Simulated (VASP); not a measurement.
TaN: electric field gradients with LDA

TaN:

```xyz
2
Lattice="2.9380 0.0000 0.0000 -1.4690 2.5444 0.0000 0.0000 0.0000 2.9407" Properties=species:S:1:pos:R:3 pbc="T T T"
Ta    0.0000    1.6963    1.4703
N     0.0000    0.0000    0.0000
```

This cell differs from its parent crystal: zz strain of +2 %.

```json
{
 "Program": "VASP 6.6.1",
 "Task": "electric field gradients",
 "Functional": "LDA",
 "Potentials or basis": "VASP PAW LDA potentials, release 64 (Ta_pv, N)",
 "Cutoff": "520 eV",
 "k mesh": "12 × 12 × 10",
 "Occupations": "fermi-dirac, width 0.02 eV",
 "Spin": "no spin polarisation",
 "Dipole correction": "no",
 "Further INCAR settings": "ALGO = Normal; EDIFF = 1e-08; NBANDS = 15"
}
```

```
Pressure                                : -16.6 GPa
Band gap on the k mesh                  : zero (bands 8 and 9 overlap by 0.40 eV)
Largest electric field gradient by atom : Ta +34.4; N +3.7 V/Å²
```

Stress tensor (GPa, compression positive):
```
-11.92   0.00   0.00
  0.00 -11.92   0.00
  0.00   0.00 -26.06
```

Levels at points of the mesh, in eV from the Fermi level:
```csv
k point,band 5,band 6,band 7,band 8,band 9,band 10,band 11,band 12
"(0.00, 0.00, 0.00)",-4.38,-4.38,-4.24,-3.04,2.30,3.31,3.31,3.71
"(0.50, 0.00, 0.00)",-8.17,-5.33,-3.49,-3.06,2.70,4.01,4.88,5.19
"(0.00, 0.00, 0.50)",-9.27,-3.57,-3.57,-0.21,-0.21,2.01,3.27,3.27
"(0.50, 0.00, 0.50)",-7.24,-6.15,-5.51,-0.47,3.97,5.22,5.63,6.81
```

Electric field gradients, principal values (V/Å²):
| atom | least | middle | greatest (by size) |
| --- | --- | --- | --- |
| 1 Ta | -17.198 | -17.199 | 34.397 |
| 2 N | -1.849 | -1.851 | 3.700 |

It took 26 s on 1 thread of Intel(R) Xeon(R) Processor (Emerald Rapids), with other jobs on the host, peak memory 0.16 GiB.

Caveat: the cell differs from its parent crystal (zz strain of +2 %); the stress differs along the axes, from -26 to -12 GPa; without QUAD_EFG the Cq values of the log hold for a quadrupole moment of 1 mb, not for the nuclei; spin-orbit coupling is left out, which moves the levels of the heavy elements.
